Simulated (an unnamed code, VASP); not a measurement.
**Na in VASP and in the unnamed code**

```
CELL_PARAMETERS angstrom
-2.09902 2.09902 2.09902
2.09902 -2.09902 2.09902
2.09902 2.09902 -2.09902
ATOMIC_POSITIONS crystal
Na 0.00000 0.00000 0.00000
```

Alike in both runs: task single point; functional PBE; k mesh 14 × 14 × 14; occupations gaussian, width 0.05 eV; no spin polarisation.

```csv
,VASP,unnamed code
version,VASP 6.6.1,unnamed code
potentials or method,"VASP PAW PBE potentials, release 64 (Na_pv)","scalar-relativistic, plane waves, PAW"
plane-wave cutoff (eV),520,420
valence electrons in the cell,7,9
```

```tsv
	VASP	unnamed code	unnamed code less VASP
gap on the k mesh at the Fermi level (eV)	none	none	-
pressure (GPa)	-0.1	0.0	+0.10
```

A gap of «none» marks a metal or a gap that the smearing closes. VASP's potentials hold 7 valence electrons a cell and the unnamed code's 9, so a difference there can come from the potentials and not from the codes.

Time and hardware:

|  | VASP | unnamed code |
| --- | --- | --- |
| wall time | not given | 1.8 s |
| run on | 1 core | 1 thread |
| processor | Intel Xeon Platinum 8488C (Sapphire Rapids) | Arm Neoverse V1 |
| launch command | `mpirun -np 1 vasp_std > vasp.out` | `dft run input.yaml --threads 1 --pin off --max-ram 2560MiB --backend cpu --events-out ev --progress --plain --runs-dir out` |

Each run was timed once on a shared host, so it is rough. A time includes anything else that the run computed. The unnamed code was a development build.
